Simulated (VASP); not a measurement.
# Te2Mo (r.ap) in VASP: single point with PBEsol

Aim: the single point of Te2Mo (r.ap) with PBEsol.

Program: VASP 6.6.1. These are calculated values, not measurements. Logs are shortened: lines on timing, memory, paths and dates and some standing lists are left out, and cuts for length are marked.

### Step 1. The cell of the first run

The cell holds a slab with vacuum, 3 atoms: a = 3.435 Å, b = 3.435 Å, c = 25.160 Å, α = 90.00°, β = 90.00°, γ = 120.00°.

### Step 2. Single point, PBEsol

Contents of INCAR:

```
PREC = Accurate
ENCUT = 400
EDIFF = 1E-6
ISMEAR = 0
SIGMA = 0.04
LREAL = False
LASPH = True
NELM = 120
ALGO = Normal
ISIF = 2
LWAVE = False
LCHARG = False
LDIPOL = True
IDIPOL = 3
DIPOL = 0.5 0.5 0.373
GGA = PS
NBANDS = 20
GGA_COMPAT = False
NELMDL = -8
```

Contents of KPOINTS:

```
Automatic mesh
0
Gamma
  12 12 1
```

Contents of POSCAR:

```
Te2Mo
1.0
    3.4345209457      0.0000000000      0.0000000000
   -1.7172604729      2.9743823888      0.0000000000
    0.0000000000      0.0000000000     25.1600000000
Te Mo
2 1
Direct
    0.6666666667      0.3333333333      0.3009446372
    0.6666666667      0.3333333333      0.4459293741
    0.3333333333      0.6666666667      0.3733135803
```

Potentials or basis: VASP PAW PBE potentials, release 64 (Te, Mo_sv).

The run is started by

```console
cat potpaw_PBE.64/Te/POTCAR potpaw_PBE.64/Mo_sv/POTCAR > POTCAR
mpirun -np 1 vasp_std > vasp.out
```

OUTCAR:

```text
PREC = Accurate
   ENCUT = 400
   EDIFF = 1E-6
   ISMEAR = 0
   LREAL = False
   LASPH = True
   NELM = 120
   ISIF = 2
   GGA = PS
   NELMDL = -8

 ion  position               nearest neighbor table
   1  0.667  0.333  0.301-   3 2.69   3 2.69   3 2.69   2 3.65
   2  0.667  0.333  0.446-   3 2.70   3 2.70   3 2.70   1 3.65
   3  0.333  0.667  0.373-   1 2.69   1 2.69   1 2.69   2 2.70   2 2.70   2 2.70

  LATTYP: Found a hexagonal cell.
 ALAT       =     3.4345209457
 C/A-ratio  =     7.3256213597

  Lattice vectors:

 A1 = (   3.4345209457,   0.0000000000,   0.0000000000)
 A2 = (  -1.7172604729,   2.9743823888,   0.0000000000)
 A3 = (   0.0000000000,   0.0000000000,  25.1600000000)

Analysis of symmetry for initial positions (statically):
=====================================================================
 Subroutine PRICEL returns:
 Original cell was already a primitive cell.

 Routine SETGRP: Setting up the symmetry group for a
 hexagonal supercell.

 Subroutine GETGRP returns: Found  6 space group operations
 (whereof  6 operations were pure point group operations)
 out of a pool of 24 trial point group operations.

The static configuration has the point symmetry C_3v.

Analysis of symmetry for dynamics (positions and initial velocities):
=====================================================================
 Subroutine PRICEL returns:
 Original cell was already a primitive cell.

 Routine SETGRP: Setting up the symmetry group for a
 hexagonal supercell.

 Subroutine GETGRP returns: Found  6 space group operations
 (whereof  6 operations were pure point group operations)
 out of a pool of 24 trial point group operations.

The dynamic configuration has the point symmetry C_3v.

 Subroutine INISYM returns: Found  6 space group operations
 (whereof  6 operations are pure point group operations),
 and found     1 'primitive' translations

----------------------------------------------------------------------------------------

                                     Primitive cell

  volume of cell :     257.0240

  direct lattice vectors                    reciprocal lattice vectors
     3.434520946  0.000000000  0.000000000     0.291161421  0.168102125  0.000000000
    -1.717260473  2.974382389  0.000000000     0.000000000  0.336204250  0.000000000
     0.000000000  0.000000000 25.160000000     0.000000000  0.000000000  0.039745628

  length of vectors
     3.434520946  3.434520946 25.160000000     0.336204250  0.336204250  0.039745628

  position of ions in fractional coordinates (direct lattice)
     0.666666667  0.333333333  0.300944637
     0.666666667  0.333333333  0.445929374
     0.333333333  0.666666667  0.373313580

  ion indices of the primitive-cell ions
   primitive index   ion index
                 1           1
                 2           2
                 3           3

----------------------------------------------------------------------------------------

 KPOINTS: Automatic mesh

Automatic generation of k-mesh.
 Grid dimensions read from file:
 generate k-points for:   12   12    1

 Generating k-lattice:

  Cartesian coordinates                     Fractional coordinates (reciprocal lattice)
     0.024263452  0.014008510  0.000000000     0.083333333  0.000000000  0.000000000
     0.000000000  0.028017021  0.000000000     0.000000000  0.083333333  0.000000000
     0.000000000  0.000000000  0.039745628     0.000000000  0.000000000  1.000000000

  Length of vectors
     0.028017021  0.028017021  0.039745628

  Shift w.r.t. Gamma in fractional coordinates (k-lattice)
     0.000000000  0.000000000  0.000000000

 Subroutine IBZKPT returns following result:
 ===========================================

 Found     19 irreducible k-points:

 Following reciprocal coordinates:
            Coordinates               Weight
  0.000000  0.000000  0.000000      1.000000
  0.083333  0.000000  0.000000      6.000000
  0.166667  0.000000  0.000000      6.000000
  0.250000  0.000000  0.000000      6.000000
  0.333333  0.000000  0.000000      6.000000
  0.416667  0.000000  0.000000      6.000000
[... 11 lines left out ...]
  0.333333  0.250000  0.000000     12.000000
  0.333333  0.333333  0.000000      2.000000
   k-points           NKPTS =     19   k-points in BZ     NKDIM =     19   number of bands    NBANDS=     20
   number of dos      NEDOS =    301   number of ions     NIONS =      3
   total plane-waves  NPLWV =  96768
   dimension x,y,z NGX =    24 NGY =   24 NGZ =  168
   dimension x,y,z NGXF=    48 NGYF=   48 NGZF=  336
   ions per type =               2   1
   NGX,Y,Z   is equivalent  to a cutoff of  11.62, 11.62, 11.10 a.u.
   NGXF,Y,Z  is equivalent  to a cutoff of  23.23, 23.23, 22.20 a.u.
 SYSTEM =  unknown system
   PREC   = accura    normal or accurate (medium, high low for compatibility)
   ISTART =      0    job   : 0-new  1-cont  2-samecut
   ICHARG =      2    charge: 1-file 2-atom 10-const
   ISPIN  =      1    spin polarized calculation?
   LNONCOLLINEAR =      F non collinear calculations
   LSORBIT =      F    spin-orbit coupling
   LASPH  =      T    aspherical Exc in radial PAW
   ENCUT  =  400.0 eV  29.40 Ry    5.42 a.u.   5.60  5.60 41.03*2*pi/ulx,y,z
   NELM   =    120;   NELMIN=  2; NELMDL= -8     # of ELM steps
   EDIFF  = 0.1E-05   stopping-criterion for ELM
   LREAL  =      F    real-space projection
   EDIFFG = 0.1E-04   stopping-criterion for IOM
   NSW    =      0    number of steps for IOM
   IBRION =     -1    ionic relax: 0-MD 1-quasi-New 2-CG
   NFREE  =      0    steps in history (QN), initial steepest desc. (CG)
   ISIF   =      2    stress and relaxation
   ISYM   =      2    0-nonsym 1-usesym 2-fastsym
   POTIM  = 0.5000    time-step for ionic-motion
   TEBEG  =    0.0;   TEEND  =   0.0 temperature during run
   PSTRESS=    0.0 pullay stress
   NELECT =      26.0000    total number of electrons
   NUPDOWN=      -1.0000    fix difference up-down
   EMIN   =  10.00;   EMAX   =-10.00  energy-range for DOS
   EFERMI =   0.00;   METHOD = LEGACY
   ISMEAR =     0;   SIGMA  =   0.04  broadening in eV -4-tet -1-fermi 0-gaus
   EFERMI_NEDOS =   21; number of points for ismear=-14 and -15
   IALGO  =     38    algorithm
   IMIX   =      4    mixing-type and parameters
     AMIX     =   0.40;   BMIX     =  1.00
     AMIX_MAG =   1.60;   BMIX_MAG =  1.00
  volume/ion in A,a.u.               =      85.67       578.16
  Fermi-wavevector in a.u.,A,eV,Ry     =   0.762795  1.441474  7.916643  0.581857
  Thomas-Fermi vector in A             =   1.862336
   LORBIT       =      0    0 simple, 1 ext, 2 COOP (PROOUT), +10 PAW based schemes
   GGA     = PS    functional components
   LHFCALC =     F    Hartree Fock is set to
   AEXX    =    0.0000 exact exchange contribution
   IVDW    =     0    specifies the selected vdW correction
   LEPSILON=     F    determine dielectric tensor
   LRPA    =     F    only Hartree local field effects (RPA)
 non-spin polarized calculation
 Gauss-broadening in eV      SIGMA  =   0.04
  energy-cutoff  :      400.00
  volume of cell :      257.02
 maximum number of plane-waves:      4727
 NGX is ok and might be reduce to    24
   NGX = 11   NGY = 11   NGZ = 83

 number of electron      26.0000001 magnetization

 dipolmoment           0.000000      0.000000     -0.000480 electrons x Angstroem

 Free energy of the ion-electron system (eV)
  ---------------------------------------------------
  ext. energy  EPLUGINS =         0.00000000
  ---------------------------------------------------
  free energy    TOTEN  =       -19.59276471 eV

  energy without entropy =      -19.59276471  energy(sigma->0) =      -19.59276471

 E-fermi :  -0.8683     XC(G=0):  -3.4507

 val. band max:       -1.1617247069   @ k =   0.3333   0.3333   0.0000
 cond. band min:       0.0871828758   @ k =   0.2500   0.1667   0.0000
 fundamental gap:      1.2489075827
 Fermi energy:        -0.8682783436

 k-point     1 :       0.0000    0.0000    0.0000
  band No.  band energies     occupation
      1     -61.6491      2.00000
      2     -35.9034      2.00000
      3     -35.6946      2.00000
      4     -35.6946      2.00000
      5     -14.1308      2.00000
      6     -13.1917      2.00000
[... 12 lines left out ...]
     19       3.3432      0.00000
     20       3.8683      0.00000

 k-point     2 :       0.0833    0.0000    0.0000
  band No.  band energies     occupation
      1     -61.6481      2.00000
      2     -35.9008      2.00000
      3     -35.7061      2.00000
      4     -35.6973      2.00000
      5     -14.0232      2.00000
      6     -13.1152      2.00000
[... 12 lines left out ...]
     19       3.4686      0.00000
     20       3.9944      0.00000

 k-point     3 :       0.1667    0.0000    0.0000
  band No.  band energies     occupation
      1     -61.6456      2.00000
      2     -35.8938      2.00000
      3     -35.7375      2.00000
      4     -35.7045      2.00000
      5     -13.7092      2.00000
      6     -12.8922      2.00000
[... 12 lines left out ...]
     19       3.8315      0.00000
     20       4.3393      0.00000

 k-point     4 :       0.2500    0.0000    0.0000
  band No.  band energies     occupation
      1     -61.6421      2.00000
      2     -35.8842      2.00000
      3     -35.7800      2.00000
      4     -35.7144      2.00000
      5     -13.2186      2.00000
      6     -12.5459      2.00000
[... 12 lines left out ...]
     19       4.3994      0.00000
     20       4.8962      0.00000

 k-point     5 :       0.3333    0.0000    0.0000
  band No.  band energies     occupation
      1     -61.6387      2.00000
      2     -35.8747      2.00000
      3     -35.8222      2.00000
      4     -35.7243      2.00000
      5     -12.6177      2.00000
      6     -12.1301      2.00000
[... 12 lines left out ...]
     19       4.8259      0.00000
     20       4.9216      0.00000

 k-point     6 :       0.4167    0.0000    0.0000
  band No.  band energies     occupation
      1     -61.6361      2.00000
      2     -35.8677      2.00000
      3     -35.8528      2.00000
      4     -35.7315      2.00000
      5     -12.0526      2.00000
      6     -11.7560      2.00000
[... 12 lines left out ...]
     19       4.7979      0.00000
     20       5.2175      0.00000

 k-point     7 :       0.5000    0.0000    0.0000
  band No.  band energies     occupation
      1     -61.6352      2.00000
      2     -35.8652      2.00000
      3     -35.8641      2.00000
      4     -35.7342      2.00000
      5     -11.7986      2.00000
      6     -11.5966      2.00000
[... 12 lines left out ...]
     19       4.8101      0.00000
     20       5.5613      0.00000
[... 162 lines left out ...]
 k-point    15 :       0.3333    0.1667    0.0000
  band No.  band energies     occupation
      1     -61.6352      2.00000
      2     -35.8652      2.00000
      3     -35.8428      2.00000
      4     -35.7558      2.00000
      5     -11.8652      2.00000
      6     -11.6166      2.00000
[... 12 lines left out ...]
     19       5.7186      0.00000
     20       5.7932      0.00000

 k-point    16 :       0.4167    0.1667    0.0000
  band No.  band energies     occupation
      1     -61.6344      2.00000
      2     -35.8630      2.00000
      3     -35.8502      2.00000
      4     -35.7604      2.00000
      5     -11.6401      2.00000
      6     -11.4714      2.00000
[... 12 lines left out ...]
     19       5.7467      0.00000
     20       6.0127      0.00000

 k-point    17 :       0.2500    0.2500    0.0000
  band No.  band energies     occupation
      1     -61.6352      2.00000
      2     -35.8652      2.00000
      3     -35.8327      2.00000
      4     -35.7660      2.00000
      5     -11.8863      2.00000
      6     -11.6231      2.00000
[... 12 lines left out ...]
     19       5.3497      0.00000
     20       5.8417      0.00000

 k-point    18 :       0.3333    0.2500    0.0000
  band No.  band energies     occupation
      1     -61.6339      2.00000
      2     -35.8617      2.00000
      3     -35.8350      2.00000
      4     -35.7829      2.00000
      5     -11.5487      2.00000
      6     -11.3962      2.00000
[... 12 lines left out ...]
     19       4.9090      0.00000
     20       5.9711      0.00000

 k-point    19 :       0.3333    0.3333    0.0000
  band No.  band energies     occupation
      1     -61.6335      2.00000
      2     -35.8604      2.00000
      3     -35.8226      2.00000
      4     -35.8024      2.00000
      5     -11.4271      2.00000
      6     -11.3097      2.00000
[... 12 lines left out ...]
     19       4.1080      0.00000
     20       6.1520      0.00000

------------------------ aborting loop because EDIFF is reached ----------------------------------------

 vacuum level on the upper side and lower side of the slab       (xc-potential included)        -0.012        -0.004

  FORCE on cell =-STRESS in cart. coord.  units (eV):
  Direction    XX          YY          ZZ          XY          YZ          ZX
  --------------------------------------------------------------------------------------
  -------------------------------------------------------------------------------------
  Total        1.2289299      1.2289299      0.1092264     -0.0000000      0.0000000      0.0000000
  in kB        7.6606228      7.6606228      0.6808707     -0.0000000      0.0000000      0.0000000
  external PRESSURE =       5.3340387 kB  Pullay stress =       0.0000000 kB

 VOLUME and BASIS-vectors are now :
 -----------------------------------------------------------------------------
  energy-cutoff  :      400.00
  volume of cell :      257.02
      direct lattice vectors                 reciprocal lattice vectors
     3.434520946  0.000000000  0.000000000     0.291161421  0.168102125  0.000000000
    -1.717260473  2.974382389  0.000000000     0.000000000  0.336204250  0.000000000
     0.000000000  0.000000000 25.160000000     0.000000000  0.000000000  0.039745628

 POSITION                                       TOTAL-FORCE (eV/Angst)
 -----------------------------------------------------------------------------------
      1.71726      0.99146      7.57177        -0.000000      0.000000     -0.093973
      1.71726      0.99146     11.21958         0.000000      0.000000      0.022928
     -0.00000      1.98292      9.39257         0.000000     -0.000000      0.071045
 -----------------------------------------------------------------------------------
    total drift:                                0.000000     -0.000000     -0.000009

  FREE ENERGIE OF THE ION-ELECTRON SYSTEM (eV)
  ---------------------------------------------------
  free  energy   TOTEN  =       -19.5927647117 eV

  energy  without entropy=      -19.5927647117  energy(sigma->0) =      -19.59276471

 vacuum level on the upper side and lower side of the slab         3.705         3.713
```

It took 3.5 min on 1 thread of AMD EPYC 7R43 (Zen 3), shared host; peak memory 0.28 GiB.

What came out:

```yaml
Free_energy: -19.5928 eV
Largest_force: 0.094 eV/Å
Band_gap_on_the_k_mesh: 1.25 eV, indirect (least direct gap 1.35 eV)
```

Forces in eV/Å, atoms in the order of the input:
```
Te   0.000  0.000 -0.094
Te   0.000  0.000  0.023
Mo   0.000  0.000  0.071
```

Caveat: the PAW data sets were made with another functional, which shifts forces and pressure a little; spin-orbit coupling is left out, which moves the levels of the heavy elements.
